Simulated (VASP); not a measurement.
# Cu (Im-3m) in VASP: a series of runs

The runs below take Cu through electric field gradients, with PBE.

All numbers are computed with VASP 6.6.1; they aren't measurements. Logs are shortened: lines on timing, memory, paths and dates and some standing lists are left out, and cuts for length are marked.

## Step 1: The cell of the first run

The structure is cubic, space group Im-3m (No. 229). The conventional cell has a = 2.827 Å, b = 2.827 Å, c = 2.827 Å, α = 90.00°, β = 90.00°, γ = 90.00°. Cu (site symmetry m-3m) has 14 Cu at 2.45 to 2.83 Å within 3.2 Å.

## Step 2: Electric field gradients, PBE (volume scaled by 0.9405)

The input, INCAR:

```
PREC = Accurate ; ENCUT = 520
EDIFF = 1E-8 ; ISMEAR = -1
SIGMA = 0.08 ; LREAL = F
LASPH = T ; NELM = 80
ALGO = Normal ; ISIF = 2
LWAVE = F ; LCHARG = F
GGA = PE ; LEFG = T
NBANDS = 12
```

The input, KPOINTS:

```
Automatic mesh
0
Gamma
  16 16 16
```

The input, POSCAR:

```
Cu
1.0
   -1.4134162538      1.4134162538      1.4134162538
    1.4134162538     -1.4134162538      1.4134162538
    1.4134162538      1.4134162538     -1.4134162538
Cu
1
Direct
    0.0000000000      0.0000000000      0.0000000000
```

Potentials or basis: VASP PAW PBE potentials, release 64 (Cu).

Run with:

```
$ cat potpaw_PBE.64/Cu/POTCAR > POTCAR
$ mpirun -np 1 vasp_std > vasp.out
```

OUTCAR:

```text
PREC = Accurate
   ENCUT = 520
   EDIFF = 1E-8
   ISMEAR = -1
   LREAL = F
   LASPH = T
   NELM = 80
   ISIF = 2
   GGA = PE

 ion  position               nearest neighbor table
   1  0.000  0.000  0.000-

  LATTYP: Found a body centered cubic cell.
 ALAT       =     2.8268325076

  Lattice vectors:

 A1 = (  -1.4134162538,   1.4134162538,   1.4134162538)
 A2 = (   1.4134162538,  -1.4134162538,   1.4134162538)
 A3 = (   1.4134162538,   1.4134162538,  -1.4134162538)

Analysis of symmetry for initial positions (statically):
=====================================================================
 Subroutine PRICEL returns:
 Original cell was already a primitive cell.

 Routine SETGRP: Setting up the symmetry group for a
 body centered cubic supercell.

 Subroutine GETGRP returns: Found 48 space group operations
 (whereof 48 operations were pure point group operations)
 out of a pool of 48 trial point group operations.

The static configuration has the point symmetry O_h .

Analysis of symmetry for dynamics (positions and initial velocities):
=====================================================================
 Subroutine PRICEL returns:
 Original cell was already a primitive cell.

 Routine SETGRP: Setting up the symmetry group for a
 body centered cubic supercell.

 Subroutine GETGRP returns: Found 48 space group operations
 (whereof 48 operations were pure point group operations)
 out of a pool of 48 trial point group operations.

The dynamic configuration has the point symmetry O_h .

 Subroutine INISYM returns: Found 48 space group operations
 (whereof 48 operations are pure point group operations),
 and found     1 'primitive' translations

----------------------------------------------------------------------------------------

                                     Primitive cell

  volume of cell :      11.2946

  direct lattice vectors                    reciprocal lattice vectors
    -1.413416254  1.413416254  1.413416254     0.000000000  0.353752830  0.353752830
     1.413416254 -1.413416254  1.413416254     0.353752830  0.000000000  0.353752830
     1.413416254  1.413416254 -1.413416254     0.353752830  0.353752830  0.000000000

  length of vectors
     2.448108764  2.448108764  2.448108764     0.500282050  0.500282050  0.500282050

  position of ions in fractional coordinates (direct lattice)
     0.000000000  0.000000000  0.000000000

  ion indices of the primitive-cell ions
   primitive index   ion index
                 1           1

----------------------------------------------------------------------------------------

 KPOINTS: Automatic mesh

Automatic generation of k-mesh.
 Grid dimensions read from file:
 generate k-points for:   16   16   16

 Generating k-lattice:

  Cartesian coordinates                     Fractional coordinates (reciprocal lattice)
     0.000000000  0.022109552  0.022109552     0.062500000  0.000000000  0.000000000
     0.022109552  0.000000000  0.022109552     0.000000000  0.062500000  0.000000000
     0.022109552  0.022109552  0.000000000     0.000000000  0.000000000  0.062500000

  Length of vectors
     0.031267628  0.031267628  0.031267628

  Shift w.r.t. Gamma in fractional coordinates (k-lattice)
     0.000000000  0.000000000  0.000000000

 Subroutine IBZKPT returns following result:
 ===========================================

 Found    145 irreducible k-points:

 Following reciprocal coordinates:
            Coordinates               Weight
  0.000000  0.000000  0.000000      1.000000
  0.062500  0.000000  0.000000     12.000000
  0.125000  0.000000  0.000000     12.000000
  0.187500  0.000000  0.000000     12.000000
  0.250000  0.000000  0.000000     12.000000
  0.312500  0.000000  0.000000     12.000000
[... 16 lines left out ...]
  0.187500  0.187500  0.000000     24.000000
  0.250000  0.187500  0.000000     48.000000
 [... further k-points ...]
   k-points           NKPTS =    145   k-points in BZ     NKDIM =    145   number of bands    NBANDS=     12
   number of dos      NEDOS =    301   number of ions     NIONS =      1
   total plane-waves  NPLWV =   5832
   dimension x,y,z NGX =    18 NGY =   18 NGZ =   18
   dimension x,y,z NGXF=    36 NGYF=   36 NGZF=   36
   ions per type =               1
   NGX,Y,Z   is equivalent  to a cutoff of  12.22, 12.22, 12.22 a.u.
   NGXF,Y,Z  is equivalent  to a cutoff of  24.45, 24.45, 24.45 a.u.
 SYSTEM =  unknown system
   PREC   = accura    normal or accurate (medium, high low for compatibility)
   ISTART =      0    job   : 0-new  1-cont  2-samecut
   ICHARG =      2    charge: 1-file 2-atom 10-const
   ISPIN  =      1    spin polarized calculation?
   LNONCOLLINEAR =      F non collinear calculations
   LSORBIT =      F    spin-orbit coupling
   LASPH  =      T    aspherical Exc in radial PAW
   ENCUT  =  520.0 eV  38.22 Ry    6.18 a.u.   4.55  4.55  4.55*2*pi/ulx,y,z
   NELM   =     80;   NELMIN=  2; NELMDL= -5     # of ELM steps
   EDIFF  = 0.1E-07   stopping-criterion for ELM
   LREAL  =      F    real-space projection
   EDIFFG = 0.1E-06   stopping-criterion for IOM
   NSW    =      0    number of steps for IOM
   IBRION =     -1    ionic relax: 0-MD 1-quasi-New 2-CG
   NFREE  =      0    steps in history (QN), initial steepest desc. (CG)
   ISIF   =      2    stress and relaxation
   ISYM   =      2    0-nonsym 1-usesym 2-fastsym
   POTIM  = 0.5000    time-step for ionic-motion
   TEBEG  =    0.0;   TEEND  =   0.0 temperature during run
   PSTRESS=    0.0 pullay stress
   NELECT =      11.0000    total number of electrons
   NUPDOWN=      -1.0000    fix difference up-down
   EMIN   =  10.00;   EMAX   =-10.00  energy-range for DOS
   EFERMI =   0.00;   METHOD = LEGACY
   ISMEAR =    -1;   SIGMA  =   0.08  broadening in eV -4-tet -1-fermi 0-gaus
   EFERMI_NEDOS =   21; number of points for ismear=-14 and -15
   IALGO  =     38    algorithm
   IMIX   =      4    mixing-type and parameters
     AMIX     =   0.40;   BMIX     =  1.00
     AMIX_MAG =   1.60;   BMIX_MAG =  1.00
  volume/ion in A,a.u.               =      11.29        76.22
  Fermi-wavevector in a.u.,A,eV,Ry     =   1.622740  3.066534 35.828025  2.633286
  Thomas-Fermi vector in A             =   2.716304
   LORBIT       =      0    0 simple, 1 ext, 2 COOP (PROOUT), +10 PAW based schemes
   GGA     = PE    functional components
   LHFCALC =     F    Hartree Fock is set to
   AEXX    =    0.0000 exact exchange contribution
   IVDW    =     0    specifies the selected vdW correction
   LEPSILON=     F    determine dielectric tensor
   LRPA    =     F    only Hartree local field effects (RPA)
 non-spin polarized calculation
  energy-cutoff  :      520.00
  volume of cell :       11.29
 maximum number of plane-waves:       321
   NGX =  9   NGY =  9   NGZ =  9

 number of electron      10.9999999 magnetization

 Free energy of the ion-electron system (eV)
  ---------------------------------------------------
  ext. energy  EPLUGINS =         0.00000000
  ---------------------------------------------------
  free energy    TOTEN  =        -3.66837838 eV

  energy without entropy =       -3.65879219  energy(sigma->0) =       -3.66358528

 E-fermi :   8.1772     XC(G=0): -12.9895

 val. band max:        8.1721212490   @ k =   0.2500   0.1250   0.1250
 cond. band min:       8.1826288514   @ k =   0.1875   0.1875   0.1250
 fundamental gap:      0.0105076024
 Fermi energy:         8.1771514561

 k-point     1 :       0.0000    0.0000    0.0000
  band No.  band energies     occupation
      1      -1.5388      2.00000
      2       4.8988      2.00000
      3       4.8988      2.00000
      4       4.8988      2.00000
      5       5.9779      2.00000
      6       5.9779      2.00000
      7      33.6477      0.00000
      8      33.6477      0.00000
      9      33.6477      0.00000
     10      37.6732      0.00000
     11      37.6732      0.00000
     12      37.6736      0.00000

 k-point     2 :       0.0625    0.0000    0.0000
  band No.  band energies     occupation
      1      -1.3833      2.00000
      2       4.8685      2.00000
      3       4.8972      2.00000
      4       4.9603      2.00000
      5       5.9482      2.00000
      6       5.9802      2.00000
      7      32.0366      0.00000
      8      33.2379      0.00000
      9      33.2929      0.00000
     10      35.8094      0.00000
     11      36.0411      0.00000
     12      36.2747      0.00000
[... 316 lines left out ...]
 k-point    24 :       0.2500    0.1875    0.0000
  band No.  band energies     occupation
      1       2.8831      2.00000
      2       4.3038      2.00000
      3       4.5829      2.00000
      4       5.8052      2.00000
      5       6.1469      2.00000
      6       7.3455      1.99994
      7      18.2657      0.00000
      8      20.4193      0.00000
      9      26.6890      0.00000
     10      33.4515      0.00000
     11      36.7452      0.00000
     12      40.7788      0.00000

 [... further k-points ...]
[... 5 lines left out ...]
  --------------------------------------------------------------------------------------
  -------------------------------------------------------------------------------------
  Total        0.7345736      0.7345736      0.7345736      0.0000000      0.0000000     -0.0000000
  in kB      104.2019053    104.2019053    104.2019053      0.0000000      0.0000000     -0.0000000
  external PRESSURE =     104.2019053 kB  Pullay stress =       0.0000000 kB

 VOLUME and BASIS-vectors are now :
 -----------------------------------------------------------------------------
  energy-cutoff  :      520.00
  volume of cell :       11.29
      direct lattice vectors                 reciprocal lattice vectors
    -1.413416254  1.413416254  1.413416254     0.000000000  0.353752830  0.353752830
     1.413416254 -1.413416254  1.413416254     0.353752830  0.000000000  0.353752830
     1.413416254  1.413416254 -1.413416254     0.353752830  0.353752830  0.000000000

 POSITION                                       TOTAL-FORCE (eV/Angst)
 -----------------------------------------------------------------------------------
      0.00000      0.00000      0.00000         0.000000     -0.000000      0.000000
 -----------------------------------------------------------------------------------
    total drift:                                0.000000      0.000000      0.000000

  FREE ENERGIE OF THE ION-ELECTRON SYSTEM (eV)
  ---------------------------------------------------
  free  energy   TOTEN  =        -3.6683783753 eV

  energy  without entropy=       -3.6587921873  energy(sigma->0) =       -3.66358528

 Electric field gradients (V/A^2)
---------------------------------------------------------------------
 ion       V_xx      V_yy      V_zz      V_xy      V_xz      V_yz
---------------------------------------------------------------------
   1      -0.000    -0.000    -0.000    -0.002    -0.002    -0.002
---------------------------------------------------------------------

 Electric field gradients after diagonalization (V/A^2)
 (convention: |V_zz| > |V_xx| > |V_yy|)
----------------------------------------------------------------------
 ion       V_xx      V_yy      V_zz     asymmetry (V_yy - V_xx)/ V_zz
----------------------------------------------------------------------
   1       0.002     0.002    -0.004       0.000
----------------------------------------------------------------------

           NMR quadrupolar parameters

 Cq : quadrupolar parameter    Cq=e*Q*V_zz/h
 eta: asymmetry parameters     (V_yy - V_xx)/ V_zz
 Q  : nuclear electric quadrupole moment in mb (millibarn)
----------------------------------------------------------------------
 ion       Cq(MHz)       eta       Q (mb)
----------------------------------------------------------------------
   1      -0.000       0.000       1.000
----------------------------------------------------------------------
```

Wall time 26 s (1 thread of Intel Xeon Platinum 8259CL at 2.50GHz (Skylake/Cascade Lake), shared host); peak memory 0.13 GiB.

What came out:

```
Free energy : -3.6684 eV
Pressure    : 10.4 GPa
```

Caveat: without QUAD_EFG the Cq values of the log hold for a quadrupole moment of 1 mb, not for the nuclei.

## Step 3: Electric field gradients, PBE (volume scaled by 0.98)

The input, INCAR:

```
ALGO     = Normal         # electronic algorithm
EDIFF    = 1E-8           # SCF threshold, eV
ENCUT    = 520            # plane-wave cutoff, eV
GGA      = PE             # functional
ISIF     = 2              # what is computed and relaxed
ISMEAR   = -1             # smearing method
LASPH    = True           # aspherical terms in the spheres
LCHARG   = False          # write CHGCAR
LEFG     = True         
LREAL    = False          # projectors in reciprocal space
LWAVE    = False          # write WAVECAR
NBANDS   = 12             # bands
NELM     = 60             # most SCF steps
PREC     = Accurate       # precision mode
SIGMA    = 0.08           # smearing width, eV
```

The input, KPOINTS:

```
k-points
0
Gamma
  16 16 16
```

The input, POSCAR:

```
Cu
1.0
   -1.4329328528      1.4329328528      1.4329328528
    1.4329328528     -1.4329328528      1.4329328528
    1.4329328528      1.4329328528     -1.4329328528
Cu
1
Direct
    0.0000000000      0.0000000000      0.0000000000
```

Potentials or basis: VASP PAW PBE potentials, release 64 (Cu).

Run with:

```
$ cat potpaw_PBE.64/Cu/POTCAR > POTCAR
$ mpirun -np 1 vasp_std > vasp.out
```

OUTCAR:

```text
EDIFF = 1E-8
   ENCUT = 520
   GGA = PE
   ISIF = 2
   ISMEAR = -1
   LASPH = True
   LREAL = False
   NELM = 60
   PREC = Accurate

 ion  position               nearest neighbor table
   1  0.000  0.000  0.000-

  LATTYP: Found a body centered cubic cell.
 ALAT       =     2.8658657056

  Lattice vectors:

 A1 = (  -1.4329328528,   1.4329328528,   1.4329328528)
[... 566 lines left out ...]
    total drift:                                0.000000      0.000000      0.000000

  FREE ENERGIE OF THE ION-ELECTRON SYSTEM (eV)
  ---------------------------------------------------
  free  energy   TOTEN  =        -3.6888292647 eV

  energy  without entropy=       -3.6790007706  energy(sigma->0) =       -3.68391502

 Electric field gradients (V/A^2)
---------------------------------------------------------------------
 ion       V_xx      V_yy      V_zz      V_xy      V_xz      V_yz
---------------------------------------------------------------------
   1       0.000     0.000     0.000     0.003     0.003     0.003
---------------------------------------------------------------------

 Electric field gradients after diagonalization (V/A^2)
 (convention: |V_zz| > |V_xx| > |V_yy|)
----------------------------------------------------------------------
 ion       V_xx      V_yy      V_zz     asymmetry (V_yy - V_xx)/ V_zz
----------------------------------------------------------------------
   1      -0.003    -0.003     0.006       0.000
----------------------------------------------------------------------

           NMR quadrupolar parameters

 Cq : quadrupolar parameter    Cq=e*Q*V_zz/h
 eta: asymmetry parameters     (V_yy - V_xx)/ V_zz
 Q  : nuclear electric quadrupole moment in mb (millibarn)
----------------------------------------------------------------------
 ion       Cq(MHz)       eta       Q (mb)
----------------------------------------------------------------------
   1       0.000       0.000       1.000
----------------------------------------------------------------------
```

stdout:

```text
POSCAR found type information on POSCAR Cu
 POSCAR found :  1 types and       1 ions
 scaLAPACK will be used
 LDA part: xc-table for (Slater+PW92), standard interpolation
 POSCAR, INCAR and KPOINTS ok, starting setup
 FFT: planning ... GRIDC
 FFT: planning ... GRID_SOFT
 FFT: planning ... GRID
 WAVECAR not read
 entering main loop
ion   1
```

Run time: 26 s. Hardware: 1 thread of Intel Xeon Platinum 8259CL at 2.50GHz (Skylake/Cascade Lake), shared host; peak memory 0.13 GiB.

Results:

```yaml
Free_energy: -3.6888 eV
Pressure: 3.5 GPa
```

Levels at points of the mesh, in eV from the Fermi level:
| k point | band 2 | band 3 | band 4 | band 5 | band 6 | band 7 | band 8 | band 9 | band 10 | band 11 |
| --- | --- | --- | --- | --- | --- | --- | --- | --- | --- | --- |
| (0.00, 0.00, 0.00) | -3.14 | -3.14 | -3.14 | -2.12 | -2.12 | 25.08 | 25.08 | 25.08 | 28.51 | 28.51 |
| (0.50, 0.00, 0.00) | -3.85 | -2.16 | -2.01 | -1.39 | -0.61 | 4.35 | 17.51 | 17.58 | 21.38 | 24.31 |
| (0.50, 0.50, 0.50) | -4.67 | -1.56 | -1.56 | -1.56 | 8.20 | 8.20 | 8.20 | 13.60 | 13.60 | 15.94 |

Caveat: without QUAD_EFG the Cq values of the log hold for a quadrupole moment of 1 mb, not for the nuclei.
